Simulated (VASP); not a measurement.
# TiO2 (I4_1/amd) in VASP: single point with PBE

Aim: the single point of TiO2 with PBE.

Everything below comes from runs of VASP 6.6.1. Logs are shortened: lines on timing, memory, paths and dates and some standing lists are left out, and cuts for length are marked.

## (1) The cell of the first run

The structure is tetragonal, space group I4_1/amd (No. 141). Conventional cell: a = 3.799 Å, b = 3.799 Å, c = 9.703 Å, α = 90.00°, β = 90.00°, γ = 90.00°. Within 2.6 Å of Ti (site symmetry -4m2) lie 6 O at 1.95 to 2.00 Å. Within 2.6 Å of O (site symmetry 2mm) lie 3 Ti at 1.95 to 2.00 Å and 2 O at 2.47 Å.

## (2) Single point, PBE

Input file INCAR:

```
  PREC = Accurate
  ENCUT = 600
  EDIFF = 1E-6
  ISMEAR = 0
  SIGMA = 0.02
  LREAL = F
  LASPH = T
  NELM = 120
  ALGO = Normal
  ISIF = 2
  LWAVE = F
  LCHARG = F
  GGA = PE
  NBANDS = 33
  GGA_COMPAT = F
```

Input file KPOINTS:

```
regular mesh
0
Gamma
  10 10 10
```

Input file POSCAR:

```
TiO2
1.0
   -1.8992575171      1.8992575171      4.8516817850
    1.8992575171     -1.8992575171      4.8516817850
    1.8992575171      1.8992575171     -4.8516817850
Ti O
2 4
Direct
    0.0000000000      0.0000000000      0.0000000000
    0.7500000000      0.2500000000      0.5000000000
    0.2064149774      0.2064149774      0.0000000000
    0.9564149774      0.4564149774      0.5000000000
    0.5435850226      0.0435850226      0.5000000000
    0.7935850226      0.7935850226      0.0000000000
```

Potentials or basis: VASP PAW PBE potentials, release 64 (Ti_sv, O).

Launch:

```bash
cat potpaw_PBE.64/Ti_sv/POTCAR potpaw_PBE.64/O/POTCAR > POTCAR
mpirun -np 1 vasp_std > vasp.out
```

OUTCAR:

```text
PREC = Accurate
   ENCUT = 600
   EDIFF = 1E-6
   ISMEAR = 0
   LREAL = F
   LASPH = T
   NELM = 120
   ISIF = 2
   GGA = PE

 ion  position               nearest neighbor table
   1  0.000  0.000  0.000-   5 1.95   4 1.95   5 1.95   4 1.95   3 2.00   6 2.00
   2  0.750  0.250  0.500-   6 1.95   3 1.95   6 1.95   3 1.95   4 2.00   5 2.00
   3  0.206  0.206  0.000-   2 1.95   2 1.95   1 2.00
   4  0.956  0.456  0.500-   1 1.95   1 1.95   2 2.00
   5  0.544  0.044  0.500-   1 1.95   1 1.95   2 2.00
   6  0.794  0.794  0.000-   2 1.95   2 1.95   1 2.00

  LATTYP: Found a body centered tetragonal cell.
 ALAT       =     3.7985150342
 C/A-ratio  =     2.5545149835

  Lattice vectors:

 A1 = (  -1.8992575171,   1.8992575171,   4.8516817850)
 A2 = (   1.8992575171,  -1.8992575171,   4.8516817850)
 A3 = (   1.8992575171,   1.8992575171,  -4.8516817850)

Analysis of symmetry for initial positions (statically):
=====================================================================
 Subroutine PRICEL returns:
 Original cell was already a primitive cell.

 Routine SETGRP: Setting up the symmetry group for a
 body centered tetragonal supercell.

 Subroutine GETGRP returns: Found 16 space group operations
 (whereof  8 operations were pure point group operations)
 out of a pool of 16 trial point group operations.

The static configuration has the point symmetry D_2d.
 The point group associated with its full space group is D_4h.

Analysis of symmetry for dynamics (positions and initial velocities):
=====================================================================
 Subroutine PRICEL returns:
 Original cell was already a primitive cell.

 Routine SETGRP: Setting up the symmetry group for a
 body centered tetragonal supercell.

 Subroutine GETGRP returns: Found 16 space group operations
 (whereof  8 operations were pure point group operations)
 out of a pool of 16 trial point group operations.

The dynamic configuration has the point symmetry D_2d.
 The point group associated with its full space group is D_4h.

 Subroutine INISYM returns: Found 16 space group operations
 (whereof  8 operations are pure point group operations),
 and found     1 'primitive' translations

----------------------------------------------------------------------------------------

                                     Primitive cell

  volume of cell :      70.0035

  direct lattice vectors                    reciprocal lattice vectors
    -1.899257517  1.899257517  4.851681785     0.000000000  0.263260772  0.103057047
     1.899257517 -1.899257517  4.851681785     0.263260772  0.000000000  0.103057047
     1.899257517  1.899257517 -4.851681785     0.263260772  0.263260772  0.000000000

  length of vectors
     5.545554470  5.545554470  5.545554470     0.282713617  0.282713617  0.372306954

  position of ions in fractional coordinates (direct lattice)
     0.000000000  0.000000000  0.000000000
     0.750000000  0.250000000  0.500000000
     0.206414977  0.206414977  0.000000000
     0.956414977  0.456414977  0.500000000
     0.543585023  0.043585023  0.500000000
     0.793585023  0.793585023  0.000000000

  ion indices of the primitive-cell ions
   primitive index   ion index
                 1           1
                 2           2
                 3           3
                 4           4
                 5           5
                 6           6

----------------------------------------------------------------------------------------

 KPOINTS: regular mesh

Automatic generation of k-mesh.
 Grid dimensions read from file:
 generate k-points for:   10   10   10

 Generating k-lattice:

  Cartesian coordinates                     Fractional coordinates (reciprocal lattice)
     0.000000000  0.026326077  0.010305705     0.100000000 -0.000000000  0.000000000
     0.026326077  0.000000000  0.010305705    -0.000000000  0.100000000  0.000000000
     0.026326077  0.026326077  0.000000000     0.000000000  0.000000000  0.100000000

  Length of vectors
     0.028271362  0.028271362  0.037230695

  Shift w.r.t. Gamma in fractional coordinates (k-lattice)
     0.000000000  0.000000000  0.000000000

 Subroutine IBZKPT returns following result:
 ===========================================

 Found    102 irreducible k-points:

 Following reciprocal coordinates:
            Coordinates               Weight
  0.000000  0.000000  0.000000      1.000000
  0.100000 -0.000000  0.000000      8.000000
  0.200000 -0.000000  0.000000      8.000000
  0.300000  0.000000  0.000000      8.000000
  0.400000 -0.000000  0.000000      8.000000
  0.500000 -0.000000  0.000000      4.000000
[... 16 lines left out ...]
  0.300000  0.300000  0.000000      8.000000
  0.400000  0.300000  0.000000     16.000000
 [... further k-points ...]
   k-points           NKPTS =    102   k-points in BZ     NKDIM =    102   number of bands    NBANDS=     33
   number of dos      NEDOS =    301   number of ions     NIONS =      6
   total plane-waves  NPLWV = 110592
   dimension x,y,z NGX =    48 NGY =   48 NGZ =   48
   dimension x,y,z NGXF=    96 NGYF=   96 NGZF=   96
   ions per type =               2   4
   NGX,Y,Z   is equivalent  to a cutoff of  14.39, 14.39, 14.39 a.u.
   NGXF,Y,Z  is equivalent  to a cutoff of  28.78, 28.78, 28.78 a.u.
 SYSTEM =  unknown system
   PREC   = accura    normal or accurate (medium, high low for compatibility)
   ISTART =      0    job   : 0-new  1-cont  2-samecut
   ICHARG =      2    charge: 1-file 2-atom 10-const
   ISPIN  =      1    spin polarized calculation?
   LNONCOLLINEAR =      F non collinear calculations
   LSORBIT =      F    spin-orbit coupling
   LASPH  =      T    aspherical Exc in radial PAW
   ENCUT  =  600.0 eV  44.10 Ry    6.64 a.u.  11.08 11.08 11.08*2*pi/ulx,y,z
   NELM   =    120;   NELMIN=  2; NELMDL= -5     # of ELM steps
   EDIFF  = 0.1E-05   stopping-criterion for ELM
   LREAL  =      F    real-space projection
   EDIFFG = 0.1E-04   stopping-criterion for IOM
   NSW    =      0    number of steps for IOM
   IBRION =     -1    ionic relax: 0-MD 1-quasi-New 2-CG
   NFREE  =      0    steps in history (QN), initial steepest desc. (CG)
   ISIF   =      2    stress and relaxation
   ISYM   =      2    0-nonsym 1-usesym 2-fastsym
   POTIM  = 0.5000    time-step for ionic-motion
   TEBEG  =    0.0;   TEEND  =   0.0 temperature during run
   PSTRESS=    0.0 pullay stress
   NELECT =      48.0000    total number of electrons
   NUPDOWN=      -1.0000    fix difference up-down
   EMIN   =  10.00;   EMAX   =-10.00  energy-range for DOS
   EFERMI =   0.00;   METHOD = LEGACY
   ISMEAR =     0;   SIGMA  =   0.02  broadening in eV -4-tet -1-fermi 0-gaus
   EFERMI_NEDOS =   21; number of points for ismear=-14 and -15
   IALGO  =     38    algorithm
   IMIX   =      4    mixing-type and parameters
     AMIX     =   0.40;   BMIX     =  1.00
     AMIX_MAG =   1.60;   BMIX_MAG =  1.00
  volume/ion in A,a.u.               =      11.67        78.73
  Fermi-wavevector in a.u.,A,eV,Ry     =   1.443606  2.728019 28.354504  2.083997
  Thomas-Fermi vector in A             =   2.561994
   LORBIT       =      0    0 simple, 1 ext, 2 COOP (PROOUT), +10 PAW based schemes
   GGA     = PE    functional components
   LHFCALC =     F    Hartree Fock is set to
   AEXX    =    0.0000 exact exchange contribution
   IVDW    =     0    specifies the selected vdW correction
   LEPSILON=     F    determine dielectric tensor
   LRPA    =     F    only Hartree local field effects (RPA)
 non-spin polarized calculation
 Gauss-broadening in eV      SIGMA  =   0.02
  energy-cutoff  :      600.00
  volume of cell :       70.00
 maximum number of plane-waves:      2366
 NGX is ok and might be reduce to    48
   NGX = 23   NGY = 23   NGZ = 23

 number of electron      47.9999998 magnetization

 Free energy of the ion-electron system (eV)
  ---------------------------------------------------
  ext. energy  EPLUGINS =         0.00000000
  ---------------------------------------------------
  free energy    TOTEN  =       -53.87338037 eV

  energy without entropy =      -53.87338037  energy(sigma->0) =      -53.87338037

 E-fermi :   3.3643     XC(G=0): -10.5910

 val. band max:        3.1379751384   @ k =  -0.4000   0.4000   0.0000
 cond. band min:       5.2528477864   @ k =   0.0000   0.0000   0.0000
 fundamental gap:      2.1148726481
 Fermi energy:         3.3643093779

 k-point     1 :       0.0000    0.0000    0.0000
  band No.  band energies     occupation
      1     -53.3171      2.00000
      2     -53.2662      2.00000
      3     -29.7459      2.00000
      4     -29.5276      2.00000
      5     -29.5276      2.00000
      6     -29.4663      2.00000
[... 25 lines left out ...]
     32       8.1970      0.00000
     33       8.3423      0.00000

 k-point     2 :       0.1000   -0.0000    0.0000
  band No.  band energies     occupation
      1     -53.3160      2.00000
      2     -53.2669      2.00000
      3     -29.7432      2.00000
      4     -29.5393      2.00000
      5     -29.5284      2.00000
      6     -29.4713      2.00000
[... 25 lines left out ...]
     32       8.3758      0.00000
     33       8.6140      0.00000

 k-point     3 :       0.2000   -0.0000    0.0000
  band No.  band energies     occupation
      1     -53.3129      2.00000
      2     -53.2690      2.00000
      3     -29.7364      2.00000
      4     -29.5688      2.00000
      5     -29.5304      2.00000
      6     -29.4833      2.00000
[... 25 lines left out ...]
     32       8.7249      0.00000
     33       9.0212      0.00000

 k-point     4 :       0.3000    0.0000    0.0000
  band No.  band energies     occupation
      1     -53.3085      2.00000
      2     -53.2721      2.00000
      3     -29.7280      2.00000
      4     -29.6044      2.00000
      5     -29.5325      2.00000
      6     -29.4950      2.00000
[... 673 lines left out ...]
     32       9.4079      0.00000
     33       9.4806      0.00000

 k-point    23 :       0.3000    0.3000    0.0000
  band No.  band energies     occupation
      1     -53.2977      2.00000
      2     -53.2802      2.00000
      3     -29.7032      2.00000
      4     -29.6501      2.00000
      5     -29.5695      2.00000
      6     -29.5292      2.00000
[... 25 lines left out ...]
     32       9.4034      0.00000
     33      10.2286      0.00000

 k-point    24 :       0.4000    0.3000    0.0000
  band No.  band energies     occupation
      1     -53.2945      2.00000
      2     -53.2824      2.00000
      3     -29.7054      2.00000
      4     -29.6697      2.00000
      5     -29.5715      2.00000
      6     -29.5437      2.00000
[... 25 lines left out ...]
     32       9.4128      0.00000
     33      10.2946      0.00000

 [... further k-points ...]

------------------------ aborting loop because EDIFF is reached ----------------------------------------

  FORCE on cell =-STRESS in cart. coord.  units (eV):
  Direction    XX          YY          ZZ          XY          YZ          ZX
  --------------------------------------------------------------------------------------
  -------------------------------------------------------------------------------------
  Total        0.1851667      0.1851667      0.2032595      0.0000000      0.0000000      0.0000000
  in kB        4.2379275      4.2379275      4.6520183      0.0000000      0.0000000      0.0000000
  external PRESSURE =       4.3759578 kB  Pullay stress =       0.0000000 kB

 VOLUME and BASIS-vectors are now :
 -----------------------------------------------------------------------------
  energy-cutoff  :      600.00
  volume of cell :       70.00
      direct lattice vectors                 reciprocal lattice vectors
    -1.899257517  1.899257517  4.851681785     0.000000000  0.263260772  0.103057047
     1.899257517 -1.899257517  4.851681785     0.263260772  0.000000000  0.103057047
     1.899257517  1.899257517 -4.851681785     0.263260772  0.263260772  0.000000000

 POSITION                                       TOTAL-FORCE (eV/Angst)
 -----------------------------------------------------------------------------------
      0.00000      0.00000      0.00000        -0.000000     -0.000000      0.000000
     -0.00000      1.89926      2.42584        -0.000000     -0.000000      0.000000
      0.00000      0.00000      2.00292         0.000000      0.000000      0.018187
      0.00000      1.89926      4.42876         0.000000      0.000000      0.018187
      0.00000      1.89926      0.42292        -0.000000     -0.000000     -0.018187
      0.00000      0.00000      7.70044         0.000000      0.000000     -0.018187
 -----------------------------------------------------------------------------------
    total drift:                               -0.000000     -0.000000     -0.000000

  FREE ENERGIE OF THE ION-ELECTRON SYSTEM (eV)
  ---------------------------------------------------
  free  energy   TOTEN  =       -53.8733803670 eV

  energy  without entropy=      -53.8733803670  energy(sigma->0) =      -53.87338037
```

It took 19 min on 1 thread of Oxide Virtual Turin-like, shared host; peak memory 0.43 GiB.

What came out:

* Free energy: -53.8734 eV
* Pressure: 0.4 GPa
* Largest force: 0.018 eV/Å
* Band gap on the k mesh: 2.11 eV (least direct gap 2.41 eV)

Forces on the atoms (eV/Å):
```
Ti   0.000  0.000  0.000
Ti   0.000  0.000  0.000
O    0.000  0.000  0.018
O    0.000  0.000  0.018
O    0.000  0.000 -0.018
O    0.000  0.000 -0.018
```
